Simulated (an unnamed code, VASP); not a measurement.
HPt16: VASP beside the unnamed code

The input INCAR:

```
PREC = Accurate
ENCUT = 400
EDIFF = 1E-6
ISMEAR = 0
SIGMA = 0.1
LREAL = F
LASPH = T
NELM = 120
ALGO = Normal
ISIF = 2
LWAVE = F
LCHARG = T
GGA = PE
LELF = T
LVHAR = T
NBANDS = 94
GGA_COMPAT = F
NELMDL = -8
```

File KPOINTS:

```
regular mesh
0
Gamma
  6 6 1
```

Contents of POSCAR:

```
HPt16
1.0
    5.5493740200      0.0000000000      0.0000000000
    2.7746870100      4.8058988800      0.0000000000
    0.0000000000      0.0000000000     19.7965673700
Pt H
16 1
Direct
    0.0000000000      0.0000000000      0.3283397510
    0.5000000000      0.0000000000      0.3283397510
    0.0000000000      0.5000000000      0.3283397510
    0.5000000000      0.5000000000      0.3283397510
    0.1666666667      0.1666666667      0.4427799170
    0.6666666667      0.1666666667      0.4427799170
    0.1666666667      0.6666666667      0.4427799170
    0.6666666667      0.6666666667      0.4427799170
    0.8333333333      0.3333333333      0.5572200830
    0.3333333333      0.3333333333      0.5572200830
    0.8333333333      0.8333333333      0.5572200830
    0.3333333333      0.8333333333      0.5572200830
    0.0000000000      0.0000000000      0.6716602490
    0.5000000000      0.0000000000      0.6716602490
    0.0000000000      0.5000000000      0.6716602490
    0.5000000000      0.5000000000      0.6716602490
    0.3333333333      0.3333333333      0.7853163167
```

Input for the unnamed code:

```yaml
crystal:
  lattice:
    - [5.54937402, 0.0, 0.0]
    - [2.77468701, 4.80589888, 0.0]
    - [0.0, 0.0, 19.79656737]
  atoms:
    - { symbol: Pt, position: [0.0, 0.0, 0.328339751] }
    - { symbol: Pt, position: [0.5, 0.0, 0.328339751] }
    - { symbol: Pt, position: [0.0, 0.5, 0.328339751] }
    - { symbol: Pt, position: [0.5, 0.5, 0.328339751] }
    - { symbol: Pt, position: [0.1666666667, 0.1666666667, 0.442779917] }
    - { symbol: Pt, position: [0.6666666667, 0.1666666667, 0.442779917] }
    - { symbol: Pt, position: [0.1666666667, 0.6666666667, 0.442779917] }
    - { symbol: Pt, position: [0.6666666667, 0.6666666667, 0.442779917] }
    - { symbol: Pt, position: [0.8333333333, 0.3333333333, 0.557220083] }
    - { symbol: Pt, position: [0.3333333333, 0.3333333333, 0.557220083] }
    - { symbol: Pt, position: [0.8333333333, 0.8333333333, 0.557220083] }
    - { symbol: Pt, position: [0.3333333333, 0.8333333333, 0.557220083] }
    - { symbol: Pt, position: [0.0, 0.0, 0.671660249] }
    - { symbol: Pt, position: [0.5, 0.0, 0.671660249] }
    - { symbol: Pt, position: [0.0, 0.5, 0.671660249] }
    - { symbol: Pt, position: [0.5, 0.5, 0.671660249] }
    - { symbol: H, position: [0.3333333333, 0.3333333333, 0.7853163167] }
scf:
  occupations: { method: gaussian, width: 0.1 }
output:
  forces: true
  stress: false
hamiltonian:
  xc: pbe
kpoints:
  mp_grid: { grid: [6, 6, 1] }
```

Alike in both runs: task single point; functional PBE; k mesh 6 × 6 × 1; occupations gaussian, width 0.1 eV; no spin polarisation.

|  | VASP | unnamed code |
| --- | --- | --- |
| version | VASP 6.6.1 | unnamed code |
| potentials or method | VASP PAW PBE potentials, release 64 (Pt, H) | scalar-relativistic, plane waves, PAW |
| plane-wave cutoff (eV) | 400 | 420 |
| valence electrons in the cell | 161 | 289 |

```csv
,VASP,unnamed code,unnamed code less VASP
rms of the force components (eV/Å),0.382,0.388,+0.0056
```

Atom by atom the forces differ by 0.008 eV/Å (rms over components). VASP's potentials hold 161 valence electrons a cell and the unnamed code's 289, so a difference there can come from the potentials and not from the codes.

Spin-orbit coupling is off throughout.

How long it took:

|  | VASP | unnamed code |
| --- | --- | --- |
| wall time | not given | 7.3 s |
| run on | 1 core | 8 threads |
| processor | virtual AMD Turin | Intel Xeon Platinum 8259CL (Skylake/Cascade Lake) |
| launch command | `mpirun -np 1 vasp_std > vasp.out` | `dft run input.yaml --threads 8 --pin off --max-ram 24576MiB --backend cpu --events-out ev --progress --plain --runs-dir out` |

Each time is that of a single run on a host shared with other jobs, which can slow it. A run may also have computed things that aren't shown. The unnamed code was a development build. These times show the scale of the cost.
